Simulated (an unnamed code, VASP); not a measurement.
## Two plane-wave programs on NaH2

```
Na H
1.0
     2.70413    0.00000    0.00000
    -1.35206    2.34184    0.00000
     0.00000    0.00000    5.42349
Na H
1 2
Direct
  0.00000 0.00000 0.53604
  0.33333 0.66667 0.89400
  0.00000 0.00000 0.83675
```

Alike in both runs: task relaxation of cell and atoms; functional PBE; k mesh 9 × 9 × 4; occupations gaussian, width 0.1 eV; no spin polarisation.

|  | VASP | unnamed code |
| --- | --- | --- |
| version | VASP 6.6.1 | unnamed code |
| potentials or method | VASP PAW PBE potentials, release 64 (Na_sv, H) | scalar-relativistic, plane waves, PAW |
| plane-wave cutoff (eV) | 1130 | 420 |
| valence electrons in the cell | 11 | 11 |

The unnamed code gave:

- gap on the k mesh at the Fermi level, each at its own relaxed structure (eV): none
- relaxed volume (Å³/atom): 13.06
- relaxed length of the cell vector where the two differ most in proportion (Å): 3.436

**Question.** Which values does VASP return?

**Answer.** gap on the k mesh at the Fermi level, each at its own relaxed structure (eV): none; relaxed volume (Å³/atom): 12.59; relaxed length of the cell vector where the two differ most in proportion (Å): 3.366.

A gap of «none» marks a metal or a gap that the smearing closes.

Run times:

|  | VASP | unnamed code |
| --- | --- | --- |
| wall time | not given | 24 s |
| run on | 1 core | 1 thread |
| processor | Intel Xeon Platinum 8375C (Ice Lake) | Arm Neoverse V2 |
| launch command | `mpirun -np 1 vasp_std > vasp.out` | `dft run input.yaml --threads 1 --pin off --max-ram 2048MiB --backend cpu --events-out ev --progress --plain --runs-dir out` |

Each time is that of a single run on a shared host, so it is rough. The unnamed code's time covers its whole relaxation, of 16 steps. The unnamed code was a development build.
